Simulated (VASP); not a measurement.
# CaSe (Fm-3m) in VASP: a series of runs

The runs below take CaSe through single point, with HSE06, PBE0.

All numbers are computed with VASP 6.6.1; they aren't measurements. Logs are shortened: lines on timing, memory, paths and dates and some standing lists are left out, and cuts for length are marked.

## (1) The cell of the first run

The structure is cubic, space group Fm-3m (No. 225). The conventional cell has a = 5.935 Å, b = 5.935 Å, c = 5.935 Å, α = 90.00°, β = 90.00°, γ = 90.00°. Within 3.9 Å of Ca (site symmetry m-3m) lie 6 Se at 2.97 Å. Se (site symmetry m-3m) has 6 Ca at 2.97 Å within 3.9 Å.

## (2) Single point, HSE06

POSCAR reads:

```
CaSe
1.0
    0.0000000000      2.9675351118      2.9675351118
    2.9675351118      0.0000000000      2.9675351118
    2.9675351118      2.9675351118      0.0000000000
Ca Se
1 1
Direct
    0.0000000000      0.0000000000      0.0000000000
    0.5000000000      0.5000000000      0.5000000000
```

INCAR.step1 reads:

```
PREC = Accurate
ENCUT = 520
EDIFF = 1E-5
ISMEAR = 0
SIGMA = 0.01
LREAL = False
LASPH = True
NELM = 80
ALGO = Normal
ISIF = 2
LWAVE = True
LCHARG = False
NBANDS = 15
GGA = PE
```

INCAR.step2 reads:

```
PREC = Accurate
ENCUT = 520
EDIFF = 1E-6
ISMEAR = 0
SIGMA = 0.01
LREAL = False
LASPH = True
NELM = 80
ALGO = Normal
ISIF = 2
LWAVE = False
LCHARG = False
GGA = PE
LHFCALC = True
HFSCREEN = 0.2079
PRECFOCK = Normal
NBANDS = 15
ISTART = 1
```

KPOINTS reads:

```
Automatic mesh
0
Gamma
  6 6 6
```

Potentials or basis: VASP PAW PBE potentials, release 64 (Ca_sv, Se).

On the command line:

```console
cat potpaw_PBE.64/Ca_sv/POTCAR potpaw_PBE.64/Se/POTCAR > POTCAR
cp INCAR.step1 INCAR
mpirun -np 1 vasp_std > vasp.out
cp INCAR.step2 INCAR
mpirun -np 1 vasp_std > vasp.out
```

OUTCAR:

```text
PREC = Accurate
   ENCUT = 520
   EDIFF = 1E-6
   ISMEAR = 0
   LREAL = False
   LASPH = True
   NELM = 80
   ISIF = 2
   GGA = PE
   LHFCALC = True
   HFSCREEN = 0.2079
   PRECFOCK = Normal
   ISTART = 1

 ion  position               nearest neighbor table
   1  0.000  0.000  0.000-   2 2.97   2 2.97   2 2.97   2 2.97   2 2.97   2 2.97
   2  0.500  0.500  0.500-   1 2.97   1 2.97   1 2.97   1 2.97   1 2.97   1 2.97

  LATTYP: Found a face centered cubic cell.
 ALAT       =     5.9350702236

  Lattice vectors:

 A1 = (   0.0000000000,   2.9675351118,   2.9675351118)
 A2 = (   2.9675351118,   0.0000000000,   2.9675351118)
 A3 = (   2.9675351118,   2.9675351118,   0.0000000000)

Analysis of symmetry for initial positions (statically):
=====================================================================
 Subroutine PRICEL returns:
 Original cell was already a primitive cell.

 Routine SETGRP: Setting up the symmetry group for a
 face centered cubic supercell.

 Subroutine GETGRP returns: Found 48 space group operations
 (whereof 48 operations were pure point group operations)
 out of a pool of 48 trial point group operations.

The static configuration has the point symmetry O_h .

Analysis of symmetry for dynamics (positions and initial velocities):
=====================================================================
 Subroutine PRICEL returns:
 Original cell was already a primitive cell.

 Routine SETGRP: Setting up the symmetry group for a
 face centered cubic supercell.

 Subroutine GETGRP returns: Found 48 space group operations
 (whereof 48 operations were pure point group operations)
 out of a pool of 48 trial point group operations.

The dynamic configuration has the point symmetry O_h .

 Subroutine INISYM returns: Found 48 space group operations
 (whereof 48 operations are pure point group operations),
 and found     1 'primitive' translations

----------------------------------------------------------------------------------------

                                     Primitive cell

  volume of cell :      52.2658

  direct lattice vectors                    reciprocal lattice vectors
     0.000000000  2.967535112  2.967535112    -0.168490003  0.168490003  0.168490003
     2.967535112  0.000000000  2.967535112     0.168490003 -0.168490003  0.168490003
     2.967535112  2.967535112  0.000000000     0.168490003  0.168490003 -0.168490003

  length of vectors
     4.196728402  4.196728402  4.196728402     0.291833246  0.291833246  0.291833246

  position of ions in fractional coordinates (direct lattice)
     0.000000000  0.000000000  0.000000000
     0.500000000  0.500000000  0.500000000

  ion indices of the primitive-cell ions
   primitive index   ion index
                 1           1
                 2           2

----------------------------------------------------------------------------------------

 KPOINTS: Automatic mesh

Automatic generation of k-mesh.
 Grid dimensions read from file:
 generate k-points for:    6    6    6

 Generating k-lattice:

  Cartesian coordinates                     Fractional coordinates (reciprocal lattice)
    -0.028081667  0.028081667  0.028081667     0.166666667  0.000000000  0.000000000
     0.028081667 -0.028081667  0.028081667     0.000000000  0.166666667  0.000000000
     0.028081667  0.028081667 -0.028081667     0.000000000  0.000000000  0.166666667

  Length of vectors
     0.048638874  0.048638874  0.048638874

  Shift w.r.t. Gamma in fractional coordinates (k-lattice)
     0.000000000  0.000000000  0.000000000

 Subroutine IBZKPT returns following result:
 ===========================================

 Found     16 irreducible k-points:

 Following reciprocal coordinates:
            Coordinates               Weight
  0.000000  0.000000  0.000000      1.000000
  0.166667  0.000000  0.000000      8.000000
  0.333333  0.000000  0.000000      8.000000
  0.500000  0.000000  0.000000      4.000000
  0.166667  0.166667  0.000000      6.000000
  0.333333  0.166667  0.000000     24.000000
[... 8 lines left out ...]
 -0.333333  0.333333  0.166667     24.000000
 -0.333333  0.500000  0.166667     12.000000
   k-points           NKPTS =     16   k-points in BZ     NKDIM =    216   number of bands    NBANDS=     15
   number of dos      NEDOS =    301   number of ions     NIONS =      2
   total plane-waves  NPLWV =  32768
   dimension x,y,z NGX =    32 NGY =   32 NGZ =   32
   dimension x,y,z NGXF=    64 NGYF=   64 NGZF=   64
   ions per type =               1   1
   NGX,Y,Z   is equivalent  to a cutoff of  12.68, 12.68, 12.68 a.u.
   NGXF,Y,Z  is equivalent  to a cutoff of  25.35, 25.35, 25.35 a.u.
 SYSTEM =  unknown system
   PREC   = accura    normal or accurate (medium, high low for compatibility)
   ISTART =      1    job   : 0-new  1-cont  2-samecut
   ICHARG =      0    charge: 1-file 2-atom 10-const
   ISPIN  =      1    spin polarized calculation?
   LNONCOLLINEAR =      F non collinear calculations
   LSORBIT =      F    spin-orbit coupling
   LASPH  =      T    aspherical Exc in radial PAW
   ENCUT  =  520.0 eV  38.22 Ry    6.18 a.u.   7.80  7.80  7.80*2*pi/ulx,y,z
   NELM   =     80;   NELMIN=  2; NELMDL=  0     # of ELM steps
   EDIFF  = 0.1E-05   stopping-criterion for ELM
   LREAL  =      F    real-space projection
   EDIFFG = 0.1E-04   stopping-criterion for IOM
   NSW    =      0    number of steps for IOM
   IBRION =     -1    ionic relax: 0-MD 1-quasi-New 2-CG
   NFREE  =      0    steps in history (QN), initial steepest desc. (CG)
   ISIF   =      2    stress and relaxation
   ISYM   =      3    0-nonsym 1-usesym 2-fastsym
   POTIM  = 0.5000    time-step for ionic-motion
   TEBEG  =    0.0;   TEEND  =   0.0 temperature during run
   PSTRESS=    0.0 pullay stress
   NELECT =      16.0000    total number of electrons
   NUPDOWN=      -1.0000    fix difference up-down
   EMIN   =  10.00;   EMAX   =-10.00  energy-range for DOS
   EFERMI =   0.00;   METHOD = LEGACY
   ISMEAR =     0;   SIGMA  =   0.01  broadening in eV -4-tet -1-fermi 0-gaus
   EFERMI_NEDOS =   21; number of points for ismear=-14 and -15
   IALGO  =     38    algorithm
   IMIX   =      1    mixing-type and parameters
     AMIX     =   0.40;   BMIX     =  1.00
     AMIX_MAG =   1.60;   BMIX_MAG =  1.00
  volume/ion in A,a.u.               =      26.13       176.35
  Fermi-wavevector in a.u.,A,eV,Ry     =   1.103339  2.085008 16.563146  1.217357
  Thomas-Fermi vector in A             =   2.239796
   LORBIT       =      0    0 simple, 1 ext, 2 COOP (PROOUT), +10 PAW based schemes
   GGA     = PE    functional components
   LHFCALC =     T    Hartree Fock is set to
   PRECFOCK=normal    Normal, Fast or Accurate (Low or Medium for compatibility)
   ENCUT4O =  -1.0   cutoff for four orbital integrals eV
   NKREDX  =     1    reduce k-point grid by
   NKREDY  =     1    reduce k-point grid by
   NKREDZ  =     1    reduce k-point grid by
   AEXX    =    0.2500 exact exchange contribution
   HFSCREEN=    0.2079 screening length (either q_TF or 0.3 A-1)
   HFSCREENC=   0.2079 screening length for correlation (either q_TF or 0.3 A-1)
   ENCUTFOCK=  -1.0 apply spherical cutoff to Coloumb kernel
   IVDW    =     0    specifies the selected vdW correction
   LEPSILON=     F    determine dielectric tensor
   LRPA    =     F    only Hartree local field effects (RPA)
 non-spin polarized calculation
 Gauss-broadening in eV      SIGMA  =   0.01
  energy-cutoff  :      520.00
  volume of cell :       52.27
 maximum number of plane-waves:      1420
  NGX = 24; NGY = 24; NGZ = 24

 number of electron      15.9999997 magnetization

 Free energy of the ion-electron system (eV)
  ---------------------------------------------------
  ext. energy  EPLUGINS =         0.00000000
  ---------------------------------------------------
  free energy    TOTEN  =       -10.68817667 eV

  energy without entropy =      -10.68817667  energy(sigma->0) =      -10.68817667

 E-fermi :   1.9537     XC(G=0):  -7.5949

 val. band max:        1.8025024817   @ k =   0.0000   0.0000   0.0000
 cond. band min:       4.8109987429   @ k =   0.5000   0.5000   0.0000
 fundamental gap:      3.0084962612
 Fermi energy:         1.9537056931

 k-point     1 :       0.0000    0.0000    0.0000
  band No.  band energies     occupation
      1     -41.0424      2.00000
      2     -20.5593      2.00000
      3     -20.5593      2.00000
      4     -20.5593      2.00000
      5     -11.0653      2.00000
      6       1.8025      2.00000
      7       1.8025      2.00000
      8       1.8025      2.00000
      9       6.0378      0.00000
     10       6.7392      0.00000
     11       6.7392      0.00000
     12       6.7392      0.00000
     13       7.3755      0.00000
     14       7.3755      0.00000
     15      12.5095      0.00000

 k-point     2 :       0.1667    0.0000    0.0000
  band No.  band energies     occupation
      1     -41.0407      2.00000
      2     -20.5906      2.00000
      3     -20.5609      2.00000
      4     -20.5609      2.00000
      5     -10.8868      2.00000
      6       0.5749      2.00000
      7       1.4194      2.00000
      8       1.4194      2.00000
      9       6.5115      0.00000
     10       7.1396      0.00000
     11       7.1396      0.00000
     12       7.6563      0.00000
     13       8.0942      0.00000
     14       8.0942      0.00000
     15      12.9124      0.00000
[... 221 lines left out ...]
      3     -20.6071      2.00000
      4     -20.5838      2.00000
      5     -10.3018      2.00000
      6      -0.9181      2.00000
      7      -0.1466      2.00000
      8       0.3891      2.00000
      9       7.4600      0.00000
     10       7.5611      0.00000
     11       8.8802      0.00000
     12       9.2113      0.00000
     13       9.3737      0.00000
     14      10.8577      0.00000
     15      11.8908      0.00000

 k-point    16 :      -0.3333    0.5000    0.1667
  band No.  band energies     occupation
      1     -41.0331      2.00000
      2     -20.6343      2.00000
      3     -20.6077      2.00000
      4     -20.5990      2.00000
      5     -10.3324      2.00000
      6      -0.6878      2.00000
      7       0.1044      2.00000
      8       0.1933      2.00000
      9       6.2053      0.00000
     10       8.1943      0.00000
     11       8.5991      0.00000
     12       9.1219      0.00000
     13       9.5220      0.00000
     14      10.0789      0.00000
     15      12.5786      0.00000

------------------------ aborting loop because EDIFF is reached ----------------------------------------

  FORCE on cell =-STRESS in cart. coord.  units (eV):
  Direction    XX          YY          ZZ          XY          YZ          ZX
  --------------------------------------------------------------------------------------
  -------------------------------------------------------------------------------------
  Total        0.0797589      0.0797589      0.0797589      0.0000000      0.0000000     -0.0000000
  in kB        2.4449624      2.4449624      2.4449624      0.0000000      0.0000000     -0.0000000
  external PRESSURE =       2.4449624 kB  Pullay stress =       0.0000000 kB

 VOLUME and BASIS-vectors are now :
 -----------------------------------------------------------------------------
  energy-cutoff  :      520.00
  volume of cell :       52.27
      direct lattice vectors                 reciprocal lattice vectors
     0.000000000  2.967535112  2.967535112    -0.168490003  0.168490003  0.168490003
     2.967535112  0.000000000  2.967535112     0.168490003 -0.168490003  0.168490003
     2.967535112  2.967535112  0.000000000     0.168490003  0.168490003 -0.168490003

 POSITION                                       TOTAL-FORCE (eV/Angst)
 -----------------------------------------------------------------------------------
      0.00000      0.00000      0.00000         0.000000      0.000000      0.000000
      2.96754      2.96754      2.96754        -0.000000     -0.000000     -0.000000
 -----------------------------------------------------------------------------------
    total drift:                                0.000000      0.000000      0.000000

  FREE ENERGIE OF THE ION-ELECTRON SYSTEM (eV)
  ---------------------------------------------------
  free  energy   TOTEN  =       -10.6881766734 eV

  energy  without entropy=      -10.6881766734  energy(sigma->0) =      -10.68817667
```

Run time: 31 min. Hardware: 1 thread of Intel Xeon Platinum 8488C (Sapphire Rapids), shared host; peak memory 0.3 GiB.

What came out:

```
Free energy            : -10.6882 eV
Pressure               : 0.2 GPa
Band gap on the k mesh : 3.01 eV (least direct gap 4.04 eV)
```

Caveat: the PAW data sets were made with another functional, which shifts forces and pressure a little. A k mesh can miss the band edges.

## (3) Single point, PBE0

POSCAR is that of step 2.

INCAR.step1 reads:

```
ALGO = Normal ; EDIFF = 1E-5
ENCUT = 520 ; GGA = PE
ISIF = 2 ; ISMEAR = 0
LASPH = True ; LCHARG = False
LREAL = False ; LWAVE = True
NBANDS = 15 ; NELM = 60
PREC = Accurate ; SIGMA = 0.01
```

INCAR.step2 reads:

```
AEXX = 0.25 ; ALGO = Normal
EDIFF = 1E-7 ; ENCUT = 520
GGA = PE ; ISIF = 2
ISMEAR = 0 ; ISTART = 1
LASPH = True ; LCHARG = False
LHFCALC = True ; LREAL = False
LWAVE = False ; NBANDS = 15
NELM = 60 ; PREC = Accurate
PRECFOCK = Normal ; SIGMA = 0.01
```

KPOINTS reads:

```
k-points
0
Gamma
  6 6 6
```

Potentials or basis: VASP PAW PBE potentials, release 64 (Ca_sv, Se).

On the command line:

```console
cat potpaw_PBE.64/Ca_sv/POTCAR potpaw_PBE.64/Se/POTCAR > POTCAR
cp INCAR.step1 INCAR
mpirun -np 1 vasp_std > vasp.out
cp INCAR.step2 INCAR
mpirun -np 1 vasp_std > vasp.out
```

Run time: 32 min. Hardware: 1 thread of Intel Xeon Platinum 8488C (Sapphire Rapids), shared host; peak memory 0.2 GiB.

The run converged. Its results:

| Quantity | Value |
| --- | --- |
| Free energy | -11.2339 eV |
| Pressure | 0.2 GPa |
| Band gap on the k mesh | 3.70 eV (least direct gap 4.75 eV) |

Levels at points of the mesh, in eV from the valence-band top:
```csv
k point,band 5,band 6,band 7,band 8,band 9,band 10,band 11,band 12
"(0.00, 0.00, 0.00)",-12.94,0.00,0.00,0.00,4.90,5.66,5.66,5.66
"(0.50, 0.00, 0.00)",-12.16,-3.61,-1.26,-1.26,6.06,7.70,7.83,7.83
"(0.50, 0.50, 0.00)",-12.28,-2.83,-1.05,-1.05,3.70,6.69,7.21,8.35
```

Caveat: the PAW data sets were made with another functional, which shifts forces and pressure a little.
